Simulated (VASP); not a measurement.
Crystal: TiTe.

```
Ti Te
1.0
     0.00000    3.05007    3.05007
     3.05007    0.00000    3.05007
     3.05007    3.05007    0.00000
Ti Te
1 1
Direct
  0.50000 0.50000 0.50000
  0.00000 0.00000 0.00000
```

Base run:

```yaml
Program: VASP 6.6.1
Functional: r2SCAN
Potentials_or_basis: VASP PAW PBE potentials, release 64 (Ti_sv, Te)
Cutoff: 550 eV
k_mesh: 8 × 8 × 8
Occupations: fermi-dirac, width 0.05 eV
Spin: no spin polarisation
```

Its results: band gap on the k mesh zero (bands 9 and 10 overlap by 0.76 eV); pressure -11.3 GPa.

Q: The run is repeated on the same cell with these changes: hubbard terms from none to Ti d U = 6.0 eV. What comes out?

A: Band gap on the k mesh zero (bands 9 and 10 overlap by 0.87 eV); pressure -8.7 GPa.

Caveats: the cell stands under tension; the PAW data sets were made with another functional, which shifts forces and pressure a little; spin-orbit coupling is left out, which moves the levels of the heavy elements; U without spin polarisation on a metal has little footing (at least some runs); the U is typed as a test and isn't derived for this compound (at least some runs).

Wall-clock times with 2 atoms in the input: r2SCAN+U single point, 3 min on one MPI rank of Intel Xeon 8481C; r2SCAN single point, 3.3 min on one MPI rank of Intel Xeon (Emerald Rapids). Launch command: `mpirun -np 1 vasp_std > vasp.out`. Each time covers all that its run computed. The hosts were shared with other jobs.
